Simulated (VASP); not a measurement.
# CsH (Pm-3m) in VASP: a series of runs

The runs below take CsH through single point, relaxation of cell and atoms, with LDA.

Program: VASP 6.6.1. These are calculated values, not measurements. Logs are shortened: lines on timing, memory, paths and dates and some standing lists are left out, and cuts for length are marked.

## 1. The cell of the first run

It takes space group Pm-3m (No. 221, cubic). Conventional cell: a = 3.818 Å, b = 3.818 Å, c = 3.818 Å, α = 90.00°, β = 90.00°, γ = 90.00°. Cs (site symmetry m-3m) has 8 H at 3.31 Å and 6 Cs at 3.82 Å within 4.3 Å. H (site symmetry m-3m) has 8 Cs at 3.31 Å and 6 H at 3.82 Å within 4.3 Å.

## 2. Single point, LDA

Input file INCAR:

```
SYSTEM = CsH
PREC     = Accurate       ! precision mode
ENCUT    = 500            ! plane-wave cutoff, eV
EDIFF    = 1E-6           ! SCF threshold, eV
ISMEAR   = 0              ! smearing method
SIGMA    = 0.1            ! smearing width, eV
LREAL    = .FALSE.        ! projectors in reciprocal space
LASPH    = .TRUE.         ! aspherical terms in the spheres
NELM     = 120            ! most SCF steps
ALGO     = Normal         ! electronic algorithm
ISIF     = 2              ! what is computed and relaxed
LWAVE    = .FALSE.        ! write WAVECAR
LCHARG   = .FALSE.        ! write CHGCAR
GGA      = CA             ! functional
NBANDS   = 12             ! bands
GGA_COMPAT= .FALSE.
```

Input file KPOINTS:

```
regular mesh
0
G
  6 6 6
  0 0 0
```

Input file POSCAR:

```
CsH
1.0
    3.8184085400      0.0000000000      0.0000000000
    0.0000000000      3.8184085400      0.0000000000
    0.0000000000      0.0000000000      3.8184085400
Cs H
1 1
Direct
    0.0000000000      0.0000000000      0.0000000000
    0.5000000000      0.5000000000      0.5000000000
```

Potentials or basis: VASP PAW LDA potentials, release 64 (Cs_sv, H).

Launch:

```
> cat potpaw_LDA.64/Cs_sv/POTCAR potpaw_LDA.64/H/POTCAR > POTCAR
> mpirun -np 1 vasp_std > vasp.out
```

OUTCAR:

```text
SYSTEM = CsH
   PREC = Accurate
   ENCUT = 500
   EDIFF = 1E-6
   ISMEAR = 0
   LREAL = .FALSE.
   LASPH = .TRUE.
   NELM = 120
   ISIF = 2
   GGA = CA

 ion  position               nearest neighbor table
   1  0.000  0.000  0.000-
   2  0.500  0.500  0.500-

  LATTYP: Found a simple cubic cell.
 ALAT       =     3.8184085400

  Lattice vectors:

 A1 = (   3.8184085400,   0.0000000000,   0.0000000000)
 A2 = (   0.0000000000,   3.8184085400,   0.0000000000)
 A3 = (   0.0000000000,   0.0000000000,   3.8184085400)

Analysis of symmetry for initial positions (statically):
=====================================================================
 Subroutine PRICEL returns:
 Original cell was already a primitive cell.

 Routine SETGRP: Setting up the symmetry group for a
 simple cubic supercell.

 Subroutine GETGRP returns: Found 48 space group operations
 (whereof 48 operations were pure point group operations)
 out of a pool of 48 trial point group operations.

The static configuration has the point symmetry O_h .

Analysis of symmetry for dynamics (positions and initial velocities):
=====================================================================
 Subroutine PRICEL returns:
 Original cell was already a primitive cell.

 Routine SETGRP: Setting up the symmetry group for a
 simple cubic supercell.

 Subroutine GETGRP returns: Found 48 space group operations
 (whereof 48 operations were pure point group operations)
 out of a pool of 48 trial point group operations.

The dynamic configuration has the point symmetry O_h .

 Subroutine INISYM returns: Found 48 space group operations
 (whereof 48 operations are pure point group operations),
 and found     1 'primitive' translations

----------------------------------------------------------------------------------------

                                     Primitive cell

  volume of cell :      55.6733

  direct lattice vectors                    reciprocal lattice vectors
     3.818408540  0.000000000  0.000000000     0.261889211  0.000000000  0.000000000
     0.000000000  3.818408540  0.000000000     0.000000000  0.261889211  0.000000000
     0.000000000  0.000000000  3.818408540     0.000000000  0.000000000  0.261889211

  length of vectors
     3.818408540  3.818408540  3.818408540     0.261889211  0.261889211  0.261889211

  position of ions in fractional coordinates (direct lattice)
     0.000000000  0.000000000  0.000000000
     0.500000000  0.500000000  0.500000000

  ion indices of the primitive-cell ions
   primitive index   ion index
                 1           1
                 2           2

----------------------------------------------------------------------------------------

 KPOINTS: regular mesh

Automatic generation of k-mesh.
 Grid dimensions read from file:
 generate k-points for:    6    6    6

 Generating k-lattice:

  Cartesian coordinates                     Fractional coordinates (reciprocal lattice)
     0.043648202  0.000000000  0.000000000     0.166666667  0.000000000  0.000000000
     0.000000000  0.043648202  0.000000000     0.000000000  0.166666667  0.000000000
     0.000000000  0.000000000  0.043648202     0.000000000  0.000000000  0.166666667

  Length of vectors
     0.043648202  0.043648202  0.043648202

  Shift w.r.t. Gamma in fractional coordinates (k-lattice)
     0.000000000  0.000000000  0.000000000

 Subroutine IBZKPT returns following result:
 ===========================================

 Found     20 irreducible k-points:

 Following reciprocal coordinates:
            Coordinates               Weight
  0.000000  0.000000  0.000000      1.000000
  0.166667  0.000000  0.000000      6.000000
  0.333333  0.000000  0.000000      6.000000
  0.500000  0.000000  0.000000      3.000000
  0.166667  0.166667  0.000000     12.000000
  0.333333  0.166667  0.000000     24.000000
[... 12 lines left out ...]
  0.500000  0.500000  0.333333      6.000000
  0.500000  0.500000  0.500000      1.000000
   k-points           NKPTS =     20   k-points in BZ     NKDIM =     20   number of bands    NBANDS=     12
   number of dos      NEDOS =    301   number of ions     NIONS =      2
   total plane-waves  NPLWV =  21952
   dimension x,y,z NGX =    28 NGY =   28 NGZ =   28
   dimension x,y,z NGXF=    56 NGYF=   56 NGZF=   56
   ions per type =               1   1
   NGX,Y,Z   is equivalent  to a cutoff of  12.19, 12.19, 12.19 a.u.
   NGXF,Y,Z  is equivalent  to a cutoff of  24.38, 24.38, 24.38 a.u.
 SYSTEM =  CsH
   PREC   = accura    normal or accurate (medium, high low for compatibility)
   ISTART =      0    job   : 0-new  1-cont  2-samecut
   ICHARG =      2    charge: 1-file 2-atom 10-const
   ISPIN  =      1    spin polarized calculation?
   LNONCOLLINEAR =      F non collinear calculations
   LSORBIT =      F    spin-orbit coupling
   LASPH  =      T    aspherical Exc in radial PAW
   ENCUT  =  500.0 eV  36.75 Ry    6.06 a.u.   6.96  6.96  6.96*2*pi/ulx,y,z
   NELM   =    120;   NELMIN=  2; NELMDL= -5     # of ELM steps
   EDIFF  = 0.1E-05   stopping-criterion for ELM
   LREAL  =      F    real-space projection
   EDIFFG = 0.1E-04   stopping-criterion for IOM
   NSW    =      0    number of steps for IOM
   IBRION =     -1    ionic relax: 0-MD 1-quasi-New 2-CG
   NFREE  =      0    steps in history (QN), initial steepest desc. (CG)
   ISIF   =      2    stress and relaxation
   ISYM   =      2    0-nonsym 1-usesym 2-fastsym
   POTIM  = 0.5000    time-step for ionic-motion
   TEBEG  =    0.0;   TEEND  =   0.0 temperature during run
   PSTRESS=    0.0 pullay stress
   NELECT =      10.0000    total number of electrons
   NUPDOWN=      -1.0000    fix difference up-down
   EMIN   =  10.00;   EMAX   =-10.00  energy-range for DOS
   EFERMI =   0.00;   METHOD = LEGACY
   ISMEAR =     0;   SIGMA  =   0.10  broadening in eV -4-tet -1-fermi 0-gaus
   EFERMI_NEDOS =   21; number of points for ismear=-14 and -15
   IALGO  =     38    algorithm
   IMIX   =      4    mixing-type and parameters
     AMIX     =   0.40;   BMIX     =  1.00
     AMIX_MAG =   1.60;   BMIX_MAG =  1.00
  volume/ion in A,a.u.               =      27.84       187.85
  Fermi-wavevector in a.u.,A,eV,Ry     =   0.923689  1.745519 11.608509  0.853201
  Thomas-Fermi vector in A             =   2.049353
   LORBIT       =      0    0 simple, 1 ext, 2 COOP (PROOUT), +10 PAW based schemes
   GGA     = CA    functional components
   LHFCALC =     F    Hartree Fock is set to
   AEXX    =    0.0000 exact exchange contribution
   IVDW    =     0    specifies the selected vdW correction
   LEPSILON=     F    determine dielectric tensor
   LRPA    =     F    only Hartree local field effects (RPA)
 non-spin polarized calculation
 Gauss-broadening in eV      SIGMA  =   0.10
  energy-cutoff  :      500.00
  volume of cell :       55.67
 maximum number of plane-waves:      1434
 NGX is ok and might be reduce to    28

 number of electron      10.0000000 magnetization

 Free energy of the ion-electron system (eV)
  ---------------------------------------------------
  ext. energy  EPLUGINS =         0.00000000
  ---------------------------------------------------
  free energy    TOTEN  =        -4.90518807 eV

  energy without entropy =       -4.90518807  energy(sigma->0) =       -4.90518807

 E-fermi :   1.1815     XC(G=0):  -8.1907

 val. band max:        0.6723455425   @ k =   0.5000   0.5000   0.5000
 cond. band min:       2.9399826277   @ k =   0.5000   0.0000   0.0000
 fundamental gap:      2.2676370852
 Fermi energy:         1.1815315299

 k-point     1 :       0.0000    0.0000    0.0000
  band No.  band energies     occupation
      1     -21.2056      2.00000
      2      -7.2654      2.00000
      3      -7.2654      2.00000
      4      -7.2654      2.00000
      5      -1.4670      2.00000
      6       3.7234      0.00000
      7       3.7234      0.00000
      8       7.6305      0.00000
      9       9.9463      0.00000
     10       9.9463      0.00000
     11       9.9463      0.00000
     12      10.7807      0.00000

 k-point     2 :       0.1667    0.0000    0.0000
  band No.  band energies     occupation
      1     -21.1668      2.00000
      2      -7.7289      2.00000
      3      -7.2262      2.00000
      4      -7.2262      2.00000
      5      -1.0453      2.00000
      6       3.8886      0.00000
      7       4.1861      0.00000
      8       7.0741      0.00000
      9       8.3855      0.00000
     10       8.3855      0.00000
     11      10.0488      0.00000
     12      11.4144      0.00000

 k-point     3 :       0.3333    0.0000    0.0000
  band No.  band energies     occupation
      1     -21.0870      2.00000
      2      -8.4984      2.00000
      3      -7.1458      2.00000
      4      -7.1458      2.00000
      5      -0.1854      2.00000
      6       3.6922      0.00000
      7       4.2800      0.00000
      8       7.0246      0.00000
      9       7.0246      0.00000
     10       8.4609      0.00000
     11      10.2733      0.00000
     12      10.7647      0.00000
[... 226 lines left out ...]
 k-point    19 :       0.5000    0.5000    0.3333
  band No.  band energies     occupation
      1     -20.7858      2.00000
      2      -8.3334      2.00000
      3      -8.3334      2.00000
      4      -7.9794      2.00000
      5       0.1680      2.00000
      6       3.6458      0.00000
      7       3.6458      0.00000
      8       4.0409      0.00000
      9       8.6527      0.00000
     10      11.3671      0.00000
     11      11.3671      0.00000
     12      12.2565      0.00000

 k-point    20 :       0.5000    0.5000    0.5000
  band No.  band energies     occupation
      1     -20.7484      2.00000
      2      -8.2717      2.00000
      3      -8.2717      2.00000
      4      -8.2717      2.00000
      5       0.6723      2.00000
      6       3.1106      0.00000
      7       3.1106      0.00000
      8       3.1106      0.00000
      9      11.9209      0.00000
     10      11.9209      0.00000
     11      11.9209      0.00000
     12      12.3352      0.00000

------------------------ aborting loop because EDIFF is reached ----------------------------------------

  FORCE on cell =-STRESS in cart. coord.  units (eV):
  Direction    XX          YY          ZZ          XY          YZ          ZX
  --------------------------------------------------------------------------------------
  -------------------------------------------------------------------------------------
  Total       -0.6615919     -0.6615919     -0.6615919      0.0000000      0.0000000      0.0000000
  in kB      -19.0394155    -19.0394155    -19.0394155      0.0000000      0.0000000      0.0000000
  external PRESSURE =     -19.0394155 kB  Pullay stress =       0.0000000 kB

 VOLUME and BASIS-vectors are now :
 -----------------------------------------------------------------------------
  energy-cutoff  :      500.00
  volume of cell :       55.67
      direct lattice vectors                 reciprocal lattice vectors
     3.818408540  0.000000000  0.000000000     0.261889211  0.000000000  0.000000000
     0.000000000  3.818408540  0.000000000     0.000000000  0.261889211  0.000000000
     0.000000000  0.000000000  3.818408540     0.000000000  0.000000000  0.261889211

 POSITION                                       TOTAL-FORCE (eV/Angst)
 -----------------------------------------------------------------------------------
      0.00000      0.00000      0.00000         0.000000      0.000000      0.000000
      1.90920      1.90920      1.90920         0.000000      0.000000      0.000000
 -----------------------------------------------------------------------------------
    total drift:                               -0.000000      0.000000      0.000000

  FREE ENERGIE OF THE ION-ELECTRON SYSTEM (eV)
  ---------------------------------------------------
  free  energy   TOTEN  =        -4.9051880693 eV

  energy  without entropy=       -4.9051880693  energy(sigma->0) =       -4.90518807
```

Wall time 9.6 s (1 thread of Intel Xeon (Emerald Rapids), shared host); peak memory 0.14 GiB.

What came out:

```yaml
Free_energy: -4.9052 eV
Pressure: -1.9 GPa
Band_gap_on_the_k_mesh: 2.27 eV (least direct gap 2.44 eV)
```

Caveat: spin-orbit coupling is left out, which moves the levels of the heavy elements. A k mesh can miss the band edges.

## 3. Relaxation of cell and atoms, LDA, target pressure 12 GPa, at which the enthalpy is minimised

This run uses another cell than the first one, of 24.09 Å³/atom.

Input file INCAR:

```
PREC     = Accurate       # precision mode
ENCUT    = 500            # plane-wave cutoff, eV
EDIFF    = 1E-7           # SCF threshold, eV
ISMEAR   = 0              # smearing method
SIGMA    = 0.01           # smearing width, eV
LREAL    = F              # projectors in reciprocal space
LASPH    = T              # aspherical terms in the spheres
NELM     = 120            # most SCF steps
ALGO     = Normal         # electronic algorithm
ISIF     = 3              # what is computed and relaxed
LWAVE    = F              # write WAVECAR
LCHARG   = F              # write CHGCAR
IBRION   = 2              # ionic algorithm
NSW      = 80             # ionic steps
EDIFFG   = -0.001         # ionic threshold
PSTRESS  = 120.0        
GGA_COMPAT= F            
NELMIN   = 4
```

Input file KPOINTS:

```
Automatic mesh
0
Gamma
  8 8 8
```

Input file POSCAR:

```
CsH
1.0
    3.6385986723      0.0000000000      0.0000000000
    0.0000000000      3.6385986723      0.0000000000
    0.0000000000      0.0000000000      3.6385986723
Cs H
1 1
Direct
    0.0000000000      0.0000000000      0.0000000000
    0.5000000000      0.5000000000      0.5000000000
```

Potentials or basis: VASP PAW LDA potentials, release 64 (Cs_sv, H).

Launch:

```
> cat potpaw_LDA.64/Cs_sv/POTCAR potpaw_LDA.64/H/POTCAR > POTCAR
> mpirun -np 1 vasp_std > vasp.out
```

Run time: 44 s. Hardware: 1 thread of Intel Xeon 8481C, shared host; peak memory 0.15 GiB.

The run converged. Its results:

| Item | Value |
| --- | --- |
| Free energy | -4.6003 eV |
| Relaxed volume | 17.95 Å³/atom |
| Relaxed cell | a = 3.299 Å, b = 3.299 Å, c = 3.299 Å, α = 90.00°, β = 90.00°, γ = 90.00° |
| Space group after relaxing (to 0.1 Å) | Pm-3m (No. 221) |
| Energy change on relaxing (the run minimises the enthalpy) | +175.5 meV/atom |
| Ionic steps | 6 |
| Pressure after relaxing | 12.0 GPa |
| Band gap on the k mesh | 1.42 eV (least direct gap 2.15 eV) |

The path:
```tsv
step	energy change (eV)	largest force (eV/Å)	pressure (GPa)	volume (Å³)
1	0.0000	0.0000	0.13	48.17
2	0.2906	0.0000	10.43	36.77
3	0.3469	0.0000	11.90	35.96
4	0.3636	0.0000	12.33	35.74
5	0.3488	0.0000	11.94	35.93
6	0.3511	0.0000	12.00	35.90
```

Final structure:
```xyz
2
Lattice="3.2990 0.0000 0.0000 0.0000 3.2990 0.0000 0.0000 0.0000 3.2990" Properties=species:S:1:pos:R:3 pbc="T T T"
Cs    0.0000    0.0000    0.0000
H     1.6495    1.6495    1.6495
```

Levels at points of the mesh, in eV from the valence-band top:
| k point | band 1 | band 2 | band 3 | band 4 | band 5 | band 6 | band 7 | band 8 | band 9 |
| --- | --- | --- | --- | --- | --- | --- | --- | --- | --- |
| (0.00, 0.00, 0.00) | -22.60 | -7.24 | -7.24 | -7.24 | -2.74 | 2.43 | 2.43 | 10.94 | 12.00 |
| (0.50, 0.00, 0.00) | -21.98 | -11.20 | -6.75 | -6.75 | 0.00 | 3.09 | 3.67 | 6.47 | 6.47 |
| (0.50, 0.50, 0.00) | -21.40 | -10.27 | -10.27 | -6.32 | -3.02 | 4.98 | 7.67 | 7.97 | 7.97 |
| (0.50, 0.50, 0.50) | -20.83 | -9.61 | -9.61 | -9.61 | -0.73 | 1.42 | 1.42 | 1.42 | 16.02 |

Caveat: the cell is relaxed towards a set pressure, so the run minimises the enthalpy, not the energy; the volume moved by over 15 % at a fixed basis, so the end points are rough; spin-orbit coupling is left out, which moves the levels of the heavy elements. A k mesh can miss the band edges.

## 4. Single point, LDA

This run uses another cell than the first one, of 17.76 Å³/atom.

Input file INCAR:

```
PREC = Accurate ; ENCUT = 500
EDIFF = 1E-6 ; ISMEAR = 0
SIGMA = 0.01 ; LREAL = False
LASPH = True ; NELM = 120
ALGO = Normal ; ISIF = 2
LWAVE = False ; LCHARG = False
NBANDS = 12 ; GGA_COMPAT = False
```

Input file KPOINTS:

```
regular mesh
0
Gamma
  8 8 8
```

Input file POSCAR:

```
CsH
1.0
    3.2869261317      0.0000000000      0.0000000000
    0.0000000000      3.2869261317      0.0000000000
    0.0000000000      0.0000000000      3.2869261317
Cs H
1 1
Direct
    0.0000000000      0.0000000000      0.0000000000
    0.5000000000      0.5000000000      0.5000000000
```

Launch:

```
> cat potpaw_LDA.64/Cs_sv/POTCAR potpaw_LDA.64/H/POTCAR > POTCAR
> mpirun -np 1 vasp_std > vasp.out
```

Wall time 7.8 s (1 thread of Intel Xeon 8481C, shared host); peak memory 0.13 GiB.

Results (log left out):

```yaml
Free_energy: -4.5671 eV
Pressure: 12.7 GPa
Band_gap_on_the_k_mesh: 1.38 eV (least direct gap 2.15 eV)
```

Levels at points of the mesh, in eV from the valence-band top:
```csv
k point,band 2,band 3,band 4,band 5,band 6,band 7,band 8,band 9
"(0.00, 0.00, 0.00)",-7.23,-7.23,-7.23,-2.77,2.40,2.40,11.06,12.07
"(0.50, 0.00, 0.00)",-11.27,-6.73,-6.73,0.00,3.11,3.65,6.47,6.47
"(0.50, 0.50, 0.00)",-10.32,-10.32,-6.29,-3.09,5.00,7.70,8.00,8.00
"(0.50, 0.50, 0.50)",-9.65,-9.65,-9.65,-0.77,1.38,1.38,1.38,16.14
```

Caveat: the cell stands under pressure; spin-orbit coupling is left out, which moves the levels of the heavy elements.

## 5. Overview

```tsv
task	cell	k mesh	smearing	gap on the mesh (eV)	pressure (GPa)
single point	a = 3.818 Å, 2 atoms	6 × 6 × 6	gaussian 0.1 eV	2.27	-1.9
relaxation of cell and atoms	relaxed to 12 GPa from a = 3.639 Å, 2 atoms	8 × 8 × 8	gaussian 0.01 eV	1.42	12.0
single point	a = 3.287 Å, 2 atoms	8 × 8 × 8	gaussian 0.01 eV	1.38	12.7
```

Alike in all rows: level LDA; potentials or basis VASP PAW LDA potentials, release 64 (Cs_sv, H); no spin polarisation; cutoff (eV) 500.

Caveats: spin-orbit coupling is left out, which moves the levels of the heavy elements; the cell is relaxed towards a set pressure, so the run minimises the enthalpy, not the energy (at least some runs); the volume moved by over 15 % at a fixed basis, so the end points are rough (at least some runs); the cell stands under pressure (at least some runs).

Absolute energies hang on the potentials; compare differences alone.
